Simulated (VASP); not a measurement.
# NdMo in VASP: further runs, part 2 of 2

VASP 6.6.1. The steps go on from the part before.

**5. Single point, PBE**

This run uses another cell than the first one, of 22.98 Å³/atom.

The input, INCAR:

```
  ALGO = Normal
  EDIFF = 1E-6
  ENCUT = 500
  GGA = PE
  GGA_COMPAT = F
  ISIF = 2
  ISMEAR = 0
  LASPH = T
  LCHARG = F
  LMAXMIX = 6
  LREAL = F
  LWAVE = F
  NBANDS = 20
  NELM = 200
  PREC = Accurate
  SIGMA = 0.2
```

The input, KPOINTS:

```
k-points
0
Gamma
  5 5 5
```

The input, POSCAR:

```
NdMo
1.0
    3.5818558635      0.0000000000      0.0000000000
    0.0000000000      3.5818558635      0.0000000000
    0.0000000000      0.0000000000      3.5818558635
Nd Mo
1 1
Direct
    0.5000000000      0.5000000000      0.5000000000
    0.0000000000      0.0000000000      0.0000000000
```

Started as:

```sh
$ cat potpaw_PBE.64/Nd_3/POTCAR potpaw_PBE.64/Mo_sv/POTCAR > POTCAR
$ mpirun -np 1 vasp_std > vasp.out
```

Wall time 7.7 s (1 thread of Intel Xeon Platinum 8488C (Sapphire Rapids), shared host); peak memory 0.16 GiB.

The run converged. Its results:

| Property | Result |
| --- | --- |
| Free energy | -14.0602 eV |
| Pressure | 0.3 GPa |
| Band gap on the k mesh | zero (an odd number of electrons rules out a gap without spin polarisation) |

Levels at points of the mesh, in eV from the Fermi level:
```csv
k point,band 10,band 11,band 12,band 13,band 14,band 15
"(0.00, 0.00, 0.00)",-2.92,-2.92,0.18,0.18,0.18,3.46
```

Caveat: spin-orbit coupling is left out, which moves the levels of the heavy elements; the 4f electrons are frozen in the core, so they carry no moment and show no levels.

**6. Single point, PBE**

This run uses another cell than the first one, of 22.93 Å³/atom.

The input, INCAR:

```
SYSTEM = NdMo
  PREC = Accurate
  ENCUT = 500
  EDIFF = 1E-6
  ISMEAR = 0
  SIGMA = 0.2
  LREAL = .False.
  LASPH = .True.
  NELM = 200
  ALGO = Normal
  ISIF = 2
  LWAVE = .False.
  LCHARG = .True.
  GGA = PE
  LELF = .True.
  LVHAR = .True.
  NBANDS = 20
  GGA_COMPAT = .False.
  LMAXMIX = 6
```

The input, KPOINTS:

```
regular mesh
0
Gamma
  5 5 7
  0 0 0
```

The input, POSCAR:

```
NdMo
1.0
    3.6052646752      0.0000000000      0.0000000000
    0.0000000000      3.6052646752      0.0000000000
    0.0000000000      0.0000000000      3.5277498073
Nd Mo
1 1
Direct
    0.0000000000      0.0000000000      0.0000000000
    0.5000000000      0.5000000000      0.5000000000
```

Potentials or basis: VASP PAW PBE potentials, release 64 (Nd_3, Mo_sv), 4f in core.

Started as:

```sh
$ cat potpaw_PBE.64/Nd_3/POTCAR potpaw_PBE.64/Mo_sv/POTCAR > POTCAR
$ mpirun -np 1 vasp_std > vasp.out
```

OUTCAR:

```text
SYSTEM = NdMo
   PREC = Accurate
   ENCUT = 500
   EDIFF = 1E-6
   ISMEAR = 0
   LREAL = .False.
   LASPH = .True.
   NELM = 200
   ISIF = 2
   GGA = PE

 ion  position               nearest neighbor table
   1  0.000  0.000  0.000-   2 3.10   2 3.10   2 3.10   2 3.10   2 3.10   2 3.10   2 3.10   2 3.10

   2  0.500  0.500  0.500-   1 3.10   1 3.10   1 3.10   1 3.10   1 3.10   1 3.10   1 3.10   1 3.10

  LATTYP: Found a simple tetragonal cell.
 ALAT       =     3.6052646752
 C/A-ratio  =     0.9784995347

  Lattice vectors:

 A1 = (   3.6052646752,   0.0000000000,   0.0000000000)
 A2 = (   0.0000000000,   3.6052646752,   0.0000000000)
 A3 = (   0.0000000000,   0.0000000000,   3.5277498073)

Analysis of symmetry for initial positions (statically):
=====================================================================
 Subroutine PRICEL returns:
 Original cell was already a primitive cell.

 Routine SETGRP: Setting up the symmetry group for a
 simple tetragonal supercell.

 Subroutine GETGRP returns: Found 16 space group operations
 (whereof 16 operations were pure point group operations)
 out of a pool of 16 trial point group operations.

The static configuration has the point symmetry D_4h.

Analysis of symmetry for dynamics (positions and initial velocities):
=====================================================================
 Subroutine PRICEL returns:
 Original cell was already a primitive cell.

 Routine SETGRP: Setting up the symmetry group for a
 simple tetragonal supercell.

 Subroutine GETGRP returns: Found 16 space group operations
 (whereof 16 operations were pure point group operations)
 out of a pool of 16 trial point group operations.

The dynamic configuration has the point symmetry D_4h.

[... 109 lines left out ...]
   NUPDOWN=      -1.0000    fix difference up-down
   EMIN   =  10.00;   EMAX   =-10.00  energy-range for DOS
   EFERMI =   0.00;   METHOD = LEGACY
   ISMEAR =     0;   SIGMA  =   0.20  broadening in eV -4-tet -1-fermi 0-gaus
   EFERMI_NEDOS =   21; number of points for ismear=-14 and -15
   IALGO  =     38    algorithm
   IMIX   =      4    mixing-type and parameters
     AMIX     =   0.40;   BMIX     =  1.00
     AMIX_MAG =   1.60;   BMIX_MAG =  1.00
  volume/ion in A,a.u.               =      22.93       154.72
  Fermi-wavevector in a.u.,A,eV,Ry     =   1.337409  2.527336 24.336224  1.788662
  Thomas-Fermi vector in A             =   2.465960
   LORBIT       =      0    0 simple, 1 ext, 2 COOP (PROOUT), +10 PAW based schemes
   GGA     = PE    functional components
   LHFCALC =     F    Hartree Fock is set to
   AEXX    =    0.0000 exact exchange contribution
   IVDW    =     0    specifies the selected vdW correction
   LEPSILON=     F    determine dielectric tensor
   LRPA    =     F    only Hartree local field effects (RPA)
 non-spin polarized calculation
 Gauss-broadening in eV      SIGMA  =   0.20
  energy-cutoff  :      500.00
  volume of cell :       45.85
 maximum number of plane-waves:      1189
 NGX is ok and might be reduce to    28

 number of electron      24.9999999 magnetization

 Free energy of the ion-electron system (eV)
  ---------------------------------------------------
  ext. energy  EPLUGINS =         0.00000000
  ---------------------------------------------------
  free energy    TOTEN  =       -14.05130584 eV

  energy without entropy =      -13.95864715  energy(sigma->0) =      -14.00497650

 E-fermi :   6.4779     XC(G=0): -11.4202

 val. band max:        6.4563611780   @ k =   0.2000   0.2000   0.0000
 cond. band min:       6.4835842231   @ k =   0.4000   0.2000   0.1429
 fundamental gap:      0.0272230451
 Fermi energy:         6.4779086247

 k-point     1 :       0.0000    0.0000    0.0000
  band No.  band energies     occupation
      1     -53.8460      2.00000
      2     -30.2540      2.00000
      3     -27.9367      2.00000
      4     -27.9367      2.00000
      5     -27.9227      2.00000
      6     -11.1817      2.00000
[... 541 lines left out ...]
     19      13.3102      0.00000
     20      15.8370      0.00000

------------------------ aborting loop because EDIFF is reached ----------------------------------------

  FORCE on cell =-STRESS in cart. coord.  units (eV):
  Direction    XX          YY          ZZ          XY          YZ          ZX
  --------------------------------------------------------------------------------------
  -------------------------------------------------------------------------------------
  Total       -0.0199555     -0.0199555      0.0783161      0.0000000      0.0000000      0.0000000
  in kB       -0.6972686     -0.6972686      2.7364635      0.0000000      0.0000000      0.0000000
  external PRESSURE =       0.4473088 kB  Pullay stress =       0.0000000 kB

 VOLUME and BASIS-vectors are now :
 -----------------------------------------------------------------------------
  energy-cutoff  :      500.00
  volume of cell :       45.85
      direct lattice vectors                 reciprocal lattice vectors
     3.605264675  0.000000000  0.000000000     0.277372146  0.000000000  0.000000000
     0.000000000  3.605264675  0.000000000     0.000000000  0.277372146  0.000000000
     0.000000000  0.000000000  3.527749807     0.000000000  0.000000000  0.283466814

 POSITION                                       TOTAL-FORCE (eV/Angst)
 -----------------------------------------------------------------------------------
      0.00000      0.00000      0.00000         0.000000      0.000000      0.000000
      1.80263      1.80263      1.76387         0.000000      0.000000      0.000000
 -----------------------------------------------------------------------------------
    total drift:                                0.000000      0.000000      0.000000

  FREE ENERGIE OF THE ION-ELECTRON SYSTEM (eV)
  ---------------------------------------------------
  free  energy   TOTEN  =       -14.0513058430 eV

  energy  without entropy=      -13.9586471507  energy(sigma->0) =      -14.00497650
```

stdout:

```text
POSCAR found type information on POSCAR NdMo
 POSCAR found :  2 types and       2 ions
 scaLAPACK will be used
 LDA part: xc-table for (Slater+PW92), standard interpolation
 POSCAR, INCAR and KPOINTS ok, starting setup
 FFT: planning ... GRIDC
 FFT: planning ... GRID_SOFT
 FFT: planning ... GRID
 WAVECAR not read
 entering main loop
```

Wall time 17 s (1 thread of Intel Xeon Platinum 8488C (Sapphire Rapids), shared host); peak memory 0.17 GiB.

What came out:

```yaml
Free_energy: -14.0513 eV
Pressure: 0.0 GPa
Band_gap_on_the_k_mesh: zero (an odd number of electrons rules out a gap without spin polarisation)
```

Caveat: spin-orbit coupling is left out, which moves the levels of the heavy elements; the 4f electrons are frozen in the core, so they carry no moment and show no levels. Spin polarisation is off, so any magnetic state and its effect on volume and gap are missing.

**7. Overview**

```csv
potentials or basis,cell,k mesh,cutoff (eV),gap on the mesh (eV),pressure (GPa)
"VASP PAW PBE potentials, release 64 (Nd, Mo_sv)","a = 3.591 Å, 2 atoms",5 × 5 × 5,600,none,-10.9
"VASP PAW PBE potentials, release 64 (Nd, Mo_sv)","a = 3.605, b = 3.605, c = 3.528 Å, 2 atoms",5 × 5 × 7,600,none,-10.4
"VASP PAW PBE potentials, release 64 (Nd_3, Mo_sv), 4f in core","a = 3.591 Å, 2 atoms",5 × 5 × 5,500,none,-0.4
"VASP PAW PBE potentials, release 64 (Nd_3, Mo_sv), 4f in core","a = 3.582 Å, 2 atoms",5 × 5 × 5,500,none,0.3
"VASP PAW PBE potentials, release 64 (Nd_3, Mo_sv), 4f in core","a = 3.605, b = 3.605, c = 3.528 Å, 2 atoms",5 × 5 × 7,500,none,0.0
```

Alike in all rows: task single point; level PBE; no spin polarisation; smearing gaussian 0.2 eV.

Caveats: spin-orbit coupling is left out, which moves the levels of the heavy elements; the 4f electrons are frozen in the core, so they carry no moment and show no levels (at least some runs); the cell stands under tension (at least some runs); semilocal functionals describe open f shells poorly, which spoils levels, moments and volumes (at least some runs); the highest band is partly filled, so the run has too few bands (at least some runs).

Absolute energies hang on the potentials; compare differences alone.

The gap in the log of VASP goes by the Fermi energy; the results here count the filled bands.